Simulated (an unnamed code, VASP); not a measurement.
## Mg9O8 in VASP and in the unnamed code

```
CELL_PARAMETERS angstrom
0.00000 4.01100 4.01100
4.01100 0.00000 4.01100
4.01100 4.01100 0.00000
ATOMIC_POSITIONS crystal
Mg 0.97335 0.00818 0.00965
Mg 0.98667 0.03500 0.48938
Mg 0.98545 0.48966 0.03536
Mg 0.98606 0.48936 0.48963
Mg 0.48851 0.00283 0.00140
Mg 0.48842 0.00255 0.50767
Mg 0.48872 0.50716 0.00196
Mg 0.62587 0.45689 0.45939
Mg 0.20263 0.59885 0.59941
O 0.25396 0.24894 0.24862
O 0.21047 0.23170 0.77882
O 0.21227 0.77861 0.23162
O 0.21172 0.77902 0.77781
O 0.75043 0.24036 0.24091
O 0.75122 0.24001 0.76867
O 0.74939 0.76848 0.24127
O 0.76796 0.74439 0.74373
```

Alike in both runs: functional LDA; k mesh 2 × 2 × 2; occupations fermi-dirac, width 0.02 eV; no spin polarisation.

The unnamed code relaxed the structure, and its values are those at the end. VASP's run is a single point on that final structure, the one shown.

|  | VASP | unnamed code |
| --- | --- | --- |
| version | VASP 6.6.1 | unnamed code |
| potentials or method | VASP PAW LDA potentials, release 64 (Mg, O), cutoff 520 eV | scalar-relativistic, plane waves, PAW |
| valence electrons in the cell | 66 | 138 |

The unnamed code gave:

```
rms of the force components (eV/Å) : 0.012
```

**Question.** What did VASP give for the same quantities?

**Answer.** rms of the force components (eV/Å): 0.053.

LDA's correlation is that of Perdew and Zunger in VASP and of Perdew and Wang (1992) in the unnamed code. VASP's potentials hold 66 valence electrons a cell and the unnamed code's 138, so a difference there can come from the potentials and not from the codes.

The k mesh is coarse, so the values compare programs but aren't converged.

How long it took:

|  | VASP | unnamed code |
| --- | --- | --- |
| wall time | not given | 56 s |
| run on | 1 core | 1 thread |
| processor | AMD EPYC 7R13 (Zen 3) | Arm Neoverse V2 |
| launch command | `mpirun -np 1 vasp_std > vasp.out` | `dft run input.yaml --threads 1 --pin off --max-ram 3072MiB --backend cpu --events-out ev --progress --plain --runs-dir out` |

Each time is that of a single run on a host shared with other jobs, which can slow it. The unnamed code's time covers its whole relaxation, of 17 steps. The unnamed code was a development build.
